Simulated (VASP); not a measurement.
# HgP3 (Fm-3m) in VASP: single point with PBE

Aim: the single point of HgP3 with PBE.

Everything below comes from runs of VASP 6.6.1. Logs are shortened: lines on timing, memory, paths and dates and some standing lists are left out, and cuts for length are marked.

## Step 1: The cell of the first run

Symmetry: Fm-3m, No. 225, cubic system. The conventional cell has a = 7.156 Å, b = 7.156 Å, c = 7.156 Å, α = 90.00°, β = 90.00°, γ = 90.00°. P (site symmetry -43m) has 10 P at 3.10 to 3.58 Å and 4 Hg at 3.10 Å within 4.1 Å. P (site symmetry m-3m) has 8 P at 3.10 Å and 6 Hg at 3.58 Å within 4.1 Å. Within 4.1 Å of Hg (site symmetry m-3m) lie 14 P at 3.10 to 3.58 Å.

## Step 2: Single point, PBE

INCAR reads:

```
SYSTEM = HgP3
PREC = Accurate
ENCUT = 500
EDIFF = 1E-6
ISMEAR = -1
SIGMA = 0.0673
LREAL = .FALSE.
LASPH = .TRUE.
NELM = 120
ALGO = Normal
ISIF = 2
LWAVE = .FALSE.
LCHARG = .FALSE.
GGA = PE
NBANDS = 22
GGA_COMPAT = .FALSE.
```

KPOINTS reads:

```
Automatic mesh
0
G
  8 8 8
  0 0 0
```

POSCAR reads:

```
HgP3
1.0
    0.0000000000      3.5778610000      3.5778610000
    3.5778610000      0.0000000000      3.5778610000
    3.5778610000      3.5778610000      0.0000000000
P Hg
3 1
Direct
    0.2500000000      0.2500000000      0.2500000000
    0.7500000000      0.7500000000      0.7500000000
    0.5000000000      0.5000000000      0.5000000000
    0.0000000000      0.0000000000      0.0000000000
```

Potentials or basis: VASP PAW PBE potentials, release 64 (P, Hg).

The run is started by

```
cat potpaw_PBE.64/P/POTCAR potpaw_PBE.64/Hg/POTCAR > POTCAR
mpirun -np 1 vasp_std > vasp.out
```

OUTCAR:

```text
SYSTEM = HgP3
   PREC = Accurate
   ENCUT = 500
   EDIFF = 1E-6
   ISMEAR = -1
   LREAL = .FALSE.
   LASPH = .TRUE.
   NELM = 120
   ISIF = 2
   GGA = PE

 ion  position               nearest neighbor table
   1  0.250  0.250  0.250-   4 3.10   4 3.10   4 3.10   4 3.10
   2  0.750  0.750  0.750-   4 3.10   4 3.10   4 3.10   4 3.10
   3  0.500  0.500  0.500-
   4  0.000  0.000  0.000-   2 3.10   2 3.10   2 3.10   1 3.10   1 3.10   1 3.10   2 3.10   1 3.10

  LATTYP: Found a face centered cubic cell.
 ALAT       =     7.1557220000

  Lattice vectors:

 A1 = (   0.0000000000,   3.5778610000,   3.5778610000)
 A2 = (   3.5778610000,   0.0000000000,   3.5778610000)
 A3 = (   3.5778610000,   3.5778610000,   0.0000000000)

Analysis of symmetry for initial positions (statically):
=====================================================================
 Subroutine PRICEL returns:
 Original cell was already a primitive cell.

 Routine SETGRP: Setting up the symmetry group for a
 face centered cubic supercell.

 Subroutine GETGRP returns: Found 48 space group operations
 (whereof 48 operations were pure point group operations)
 out of a pool of 48 trial point group operations.

The static configuration has the point symmetry O_h .

Analysis of symmetry for dynamics (positions and initial velocities):
=====================================================================
 Subroutine PRICEL returns:
 Original cell was already a primitive cell.

 Routine SETGRP: Setting up the symmetry group for a
 face centered cubic supercell.

 Subroutine GETGRP returns: Found 48 space group operations
 (whereof 48 operations were pure point group operations)
 out of a pool of 48 trial point group operations.

The dynamic configuration has the point symmetry O_h .

 Subroutine INISYM returns: Found 48 space group operations
 (whereof 48 operations are pure point group operations),
 and found     1 'primitive' translations

----------------------------------------------------------------------------------------

                                     Primitive cell

  volume of cell :      91.6010

  direct lattice vectors                    reciprocal lattice vectors
     0.000000000  3.577861000  3.577861000    -0.139748302  0.139748302  0.139748302
     3.577861000  0.000000000  3.577861000     0.139748302 -0.139748302  0.139748302
     3.577861000  3.577861000  0.000000000     0.139748302  0.139748302 -0.139748302

  length of vectors
     5.059859550  5.059859550  5.059859550     0.242051160  0.242051160  0.242051160

[... 86 lines left out ...]
   EDIFFG = 0.1E-04   stopping-criterion for IOM
   NSW    =      0    number of steps for IOM
   IBRION =     -1    ionic relax: 0-MD 1-quasi-New 2-CG
   NFREE  =      0    steps in history (QN), initial steepest desc. (CG)
   ISIF   =      2    stress and relaxation
   ISYM   =      2    0-nonsym 1-usesym 2-fastsym
   POTIM  = 0.5000    time-step for ionic-motion
   TEBEG  =    0.0;   TEEND  =   0.0 temperature during run
   PSTRESS=    0.0 pullay stress
   NELECT =      27.0000    total number of electrons
   NUPDOWN=      -1.0000    fix difference up-down
   EMIN   =  10.00;   EMAX   =-10.00  energy-range for DOS
   EFERMI =   0.00;   METHOD = LEGACY
   ISMEAR =    -1;   SIGMA  =   0.07  broadening in eV -4-tet -1-fermi 0-gaus
   EFERMI_NEDOS =   21; number of points for ismear=-14 and -15
   IALGO  =     38    algorithm
   IMIX   =      4    mixing-type and parameters
     AMIX     =   0.40;   BMIX     =  1.00
     AMIX_MAG =   1.60;   BMIX_MAG =  1.00
  volume/ion in A,a.u.               =      22.90       154.54
  Fermi-wavevector in a.u.,A,eV,Ry     =   1.089505  2.058866 16.150408  1.187021
  Thomas-Fermi vector in A             =   2.225710
   LORBIT       =      0    0 simple, 1 ext, 2 COOP (PROOUT), +10 PAW based schemes
   GGA     = PE    functional components
   LHFCALC =     F    Hartree Fock is set to
   AEXX    =    0.0000 exact exchange contribution
   IVDW    =     0    specifies the selected vdW correction
   LEPSILON=     F    determine dielectric tensor
   LRPA    =     F    only Hartree local field effects (RPA)
 non-spin polarized calculation
  energy-cutoff  :      500.00
  volume of cell :       91.60
 maximum number of plane-waves:      2346
 NGX is ok and might be reduce to    40

 number of electron      27.0000001 magnetization

 Free energy of the ion-electron system (eV)
  ---------------------------------------------------
  ext. energy  EPLUGINS =         0.00000000
  ---------------------------------------------------
  free energy    TOTEN  =       -11.97771215 eV

  energy without entropy =      -11.94361206  energy(sigma->0) =      -11.96066210

 E-fermi :   3.8109     XC(G=0):  -9.9145

 val. band max:        3.7747622479   @ k =   0.5000   0.5000   0.0000
 cond. band min:       3.8275553791   @ k =   0.5000   0.2500   0.1250
 fundamental gap:      0.0527931312
 Fermi energy:         3.8108918655

 k-point     1 :       0.0000    0.0000    0.0000
  band No.  band energies     occupation
      1      -8.1865      2.00000
      2      -4.5599      2.00000
      3      -3.6334      2.00000
      4      -2.7065      2.00000
      5      -2.7065      2.00000
      6      -2.7065      2.00000
[... 589 lines left out ...]
     21      10.9403      0.00000
     22      12.4633      0.00000

 [... further k-points ...]

------------------------ aborting loop because EDIFF is reached ----------------------------------------

  FORCE on cell =-STRESS in cart. coord.  units (eV):
  Direction    XX          YY          ZZ          XY          YZ          ZX
  --------------------------------------------------------------------------------------
  -------------------------------------------------------------------------------------
  Total       -6.7974859     -6.7974859     -6.7974859     -0.0000000     -0.0000000      0.0000000
  in kB     -118.8936092   -118.8936092   -118.8936092     -0.0000000     -0.0000000      0.0000000
  external PRESSURE =    -118.8936092 kB  Pullay stress =       0.0000000 kB

 VOLUME and BASIS-vectors are now :
 -----------------------------------------------------------------------------
  energy-cutoff  :      500.00
  volume of cell :       91.60
      direct lattice vectors                 reciprocal lattice vectors
     0.000000000  3.577861000  3.577861000    -0.139748302  0.139748302  0.139748302
     3.577861000  0.000000000  3.577861000     0.139748302 -0.139748302  0.139748302
     3.577861000  3.577861000  0.000000000     0.139748302  0.139748302 -0.139748302

 POSITION                                       TOTAL-FORCE (eV/Angst)
 -----------------------------------------------------------------------------------
      1.78893      1.78893      1.78893         0.000000      0.000000      0.000000
      5.36679      5.36679      5.36679        -0.000000     -0.000000     -0.000000
      3.57786      3.57786      3.57786         0.000000      0.000000      0.000000
      0.00000      0.00000      0.00000         0.000000      0.000000      0.000000
 -----------------------------------------------------------------------------------
    total drift:                               -0.000000      0.000000      0.000000

  FREE ENERGIE OF THE ION-ELECTRON SYSTEM (eV)
  ---------------------------------------------------
  free  energy   TOTEN  =       -11.9777121472 eV

  energy  without entropy=      -11.9436120627  energy(sigma->0) =      -11.96066210
```

stdout:

```text
POSCAR found type information on POSCAR P Hg
 POSCAR found :  2 types and       4 ions
 scaLAPACK will be used
 LDA part: xc-table for (Slater+PW92), standard interpolation
 POSCAR, INCAR and KPOINTS ok, starting setup
 FFT: planning ... GRIDC
 FFT: planning ... GRID_SOFT
 FFT: planning ... GRID
 WAVECAR not read
 entering main loop
```

Run time: 39 s. Hardware: 1 thread of Intel Xeon 8481C, shared host; peak memory 0.26 GiB.

What came out:

```
Free energy            : -11.9777 eV
Pressure               : -11.9 GPa
Band gap on the k mesh : zero (an odd number of electrons rules out a gap without spin polarisation)
```

Caveat: the cell stands under tension; spin-orbit coupling is left out, which moves the levels of the heavy elements; an odd number of electrons without spin polarisation forces a metal; a magnetic or distorted state may lie lower.

The gap in the log of VASP goes by the Fermi energy; the results here count the filled bands.